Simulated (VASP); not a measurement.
Input of a VASP 6.6.1 run:

The input INCAR:

```
SYSTEM = Au
PREC = Accurate ; ENCUT = 520
EDIFF = 1E-6 ; ISMEAR = -1
SIGMA = 0.03 ; LREAL = .FALSE.
LASPH = .TRUE. ; NELM = 80
ALGO = Normal ; ISIF = 2
LWAVE = .FALSE. ; LCHARG = .TRUE.
GGA = PE ; LELF = .TRUE.
LVHAR = .TRUE. ; NBANDS = 12
```

KPOINTS

```
Automatic mesh
0
G
  14 14 14
  0 0 0
```

File POSCAR:

```
Au
1.0
    0.0000000000      2.1190273603      2.1190273603
    2.1190273603      0.0000000000      2.1190273603
    2.1190273603      2.1190273603      0.0000000000
Au
1
Direct
    0.0000000000      0.0000000000      0.0000000000
```

Potentials or basis: VASP PAW PBE potentials, release 64 (Au).

Launch:

```console
$ cat potpaw_PBE.64/Au/POTCAR > POTCAR
$ mpirun -np 1 vasp_std > vasp.out
```

**Question.** What does it give for the pressure?

**Answer.** -6.9 GPa.

The PBE single point behind this needed 16 s of wall time on one MPI rank of Intel Xeon 6975P-C. The host was shared, so the time is rough.
